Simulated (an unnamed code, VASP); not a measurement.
**MoOs2 in VASP and in the unnamed code**

```
CELL_PARAMETERS angstrom
4.33019 0.00000 0.00000
0.00000 5.28496 0.00000
0.00000 0.00000 3.29923
ATOMIC_POSITIONS crystal
Mo 0.00000 0.00000 0.00000
Mo 0.50000 0.50000 0.50000
Os 0.20040 0.37870 0.00000
Os 0.79960 0.62130 0.00000
Os 0.70040 0.12130 0.50000
Os 0.29960 0.87870 0.50000
```

Alike in both runs: task relaxation of cell and atoms; functional PBE; k mesh 4 × 4 × 6; occupations gaussian, width 0.1 eV; no spin polarisation.

```csv
,VASP,unnamed code
version,VASP 6.6.1,unnamed code
potentials or method,"VASP PAW PBE potentials, release 64 (Mo_sv, Os), cutoff 600 eV","scalar-relativistic, plane waves, PAW"
valence electrons in the cell,60,92
```

```tsv
	VASP	unnamed code	unnamed code less VASP
gap on the k mesh at the Fermi level, each at its own relaxed structure (eV)	none	none	-
relaxed volume (Å³/atom)	14.84	14.84	+0.001
relaxed cell length with the largest relative difference (Å)	3.895	3.893	-0.0011
```

A gap of «none» marks a metal or a gap that the smearing closes. VASP's potentials hold 60 valence electrons a cell and the unnamed code's 92, so a difference there can come from the potentials and not from the codes.

The k mesh is coarse, so the values compare programs but aren't converged. Spin-orbit coupling is off throughout. Noted on VASP's run: the volume moved by over 15 %.

Time and hardware:

- unnamed code: 5.9 min of wall time on 1 thread of an Arm Neoverse V1, started by `dft run input.yaml --threads 1 --pin off --max-ram 2560MiB --backend cpu --events-out ev --progress --plain --runs-dir out`.

Each run was timed once on a host shared with other jobs, which can slow it. The unnamed code's time covers its whole relaxation, of 34 steps. The unnamed code was a development build. These times show the scale of the cost.
